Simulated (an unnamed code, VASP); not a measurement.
# CoO: VASP beside the unnamed code

Contents of INCAR:

```
SYSTEM = CoO
PREC = Accurate
ENCUT = 520
EDIFF = 1E-6
ISMEAR = -1
SIGMA = 0.05
LREAL = .False.
LASPH = .True.
NELM = 150
ALGO = Normal
ISIF = 2
LWAVE = .False.
LCHARG = .True.
ISPIN = 2
MAGMOM = 2 0
LORBIT = 11
LMAXMIX = 4
GGA = PS
LELF = .True.
LVHAR = .True.
NBANDS = 18
```

File KPOINTS:

```
Automatic mesh
0
Gamma
  16 16 16
  0 0 0
```

The input POSCAR:

```
CoO
1.0
    0.0000000000      2.1528150000      2.1315000000
    2.1528150000      0.0000000000      2.1315000000
    2.1528150000      2.1528150000      0.0000000000
Co O
1 1
Direct
    0.0000000000      0.0000000000      0.0000000000
    0.5000000000      0.5000000000      0.5000000000
```

Input for the unnamed code:

```yaml
crystal:
  lattice:
    - [0.0, 2.152815, 2.1315]
    - [2.152815, 0.0, 2.1315]
    - [2.152815, 2.152815, 0.0]
  atoms:
    - { symbol: Co, position: [0.0, 0.0, 0.0], spin: 2.0 }
    - { symbol: O, position: [0.5, 0.5, 0.5] }
magnetization:
  spin_polarized: true
kpoints:
  mp_grid: { grid: [16, 16, 16] }
  band_path:
    path:
      - [0.0, 0.0, 0.0]
      - [0.0, 0.5, 0.5]
      - [0.25, 0.75, 0.5]
      - [0.0, 0.5, 0.0]
      - [0.0, 0.0, 0.0]
      - [0.5, 0.5, 0.0]
      - [0.3775125, 0.6224875, 0.0]
      - [-0.3775125, 0.3775125, 0.0]
      - [0.0, 0.0, 0.0]
    npoints: 5
scf:
  occupations: { method: fermi_dirac, width: 0.05 }
hamiltonian:
  xc: pbesol
  pseudopotentials: { kind: all_electron, lapw: { basis_error: 0.0005 } }
output:
  forces: true
  stress: true
  eigenvalues: true
```

Change from the starting cell: equal xx and yy strain of +1 %.

Alike in both runs: task single point; functional PBEsol; k mesh 16 × 16 × 16; occupations fermi-dirac, width 0.05 eV; collinear spin.

|  | VASP | unnamed code |
| --- | --- | --- |
| version | VASP 6.6.1 | unnamed code |
| potentials or method | VASP PAW PBE potentials, release 64 (Co, O), cutoff 520 eV | all-electron LAPW, scalar-relativistic |

The unnamed code gave:

```
pressure (GPa)                                                : -13.7
traceless stress, the component that is largest in VASP (GPa) : 0.10
net moment per atom (μB)                                      : 1.49
size of the moment on the site where the two differ most (μB) : 2.62
```

Problem. Estimate VASP's values.

Solution. Pressure (GPa): -14.4; traceless stress, the component that is largest in VASP (GPa): 0.10; net moment per atom (μB): 1.48; size of the moment on the site where the two differ most (μB): 2.59.

VASP's potentials were made for PBE, not for PBEsol. Site moments also hang on the region over which each program counts them. The unnamed code ran all-electron here, and VASP with PAW potentials.

Time and hardware:

|  | VASP | unnamed code |
| --- | --- | --- |
| wall time | not given | 96 s |
| run on | 1 core | 1 thread |
| processor | Intel Xeon 8259CL | Intel Xeon 6975P-C (Granite Rapids) |
| launch command | `mpirun -np 1 vasp_std > vasp.out` | `dft run input.yaml --threads 1 --pin off --max-ram 3072MiB --backend cpu --events-out ev --progress --plain --runs-dir out` |

Each time is that of a single run on a host shared with other jobs, which can slow it. A time includes anything else that the run computed. The unnamed code was a development build.
